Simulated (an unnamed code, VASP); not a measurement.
# One calculation of MgCd2Se3, two programs

```
Mg Cd Se
1.0
     3.92204    0.00000    0.00000
     0.00000    3.92204    0.00000
     0.00000    0.00000    8.71245
Mg Cd Se
1 2 3
Direct
  0.50000 0.50000 0.00000
  0.50000 0.00000 0.73987
  0.00000 0.50000 0.26013
  0.50000 0.00000 0.38354
  0.00000 0.50000 0.61646
  0.00000 0.00000 0.00000
```

Change from the starting cell: species swapped into the Hf2GaSb3 type (P-4m2, No. 115).

Alike in both runs: task single point; functional PBE; k mesh 4 × 4 × 2; occupations gaussian, width 0.1 eV; no spin polarisation.

```csv
,VASP,unnamed code
version,VASP 6.6.1,unnamed code
potentials or method,"VASP PAW PBE potentials, release 64 (Mg, Cd, Se)","scalar-relativistic, plane waves, PAW"
plane-wave cutoff (eV),520,420
valence electrons in the cell,44,98
```

|  | VASP | unnamed code | unnamed code less VASP |
| --- | --- | --- | --- |
| gap on the k mesh at the Fermi level (eV) | none | none | - |
| pressure (GPa) | 0.9 | 0.8 | -0.17 |
| traceless stress, the component that is largest in VASP (GPa) | 2.80 | 2.80 | +0.002 |
| rms of the force components (eV/Å) | 0.654 | 0.662 | +0.0074 |

Atom by atom the forces differ by 0.008 eV/Å (rms over components). A gap of «none» marks a metal or a gap that the smearing closes. With one functional, cell and mesh, what is left measures potentials, basis and numerics. VASP's potentials hold 44 valence electrons a cell and the unnamed code's 98, so a difference there can come from the potentials and not from the codes.

The k mesh is coarse, so the values compare programs but aren't converged.

Time and hardware:

|  | VASP | unnamed code |
| --- | --- | --- |
| wall time | not given | 15 s |
| run on | 1 core | 1 thread |
| processor | Intel Xeon Platinum 8488C (Sapphire Rapids) | Intel Xeon at 2.5 GHz (Skylake/Cascade Lake) |
| launch command | `mpirun -np 1 vasp_std > vasp.out` | `dft run input.yaml --threads 1 --pin off --max-ram 2560MiB --backend cpu --events-out ev --progress --plain --runs-dir out` |

Each time is that of a single run on a shared host, so it is rough. A run may also have computed things that aren't shown. The unnamed code was a development build.
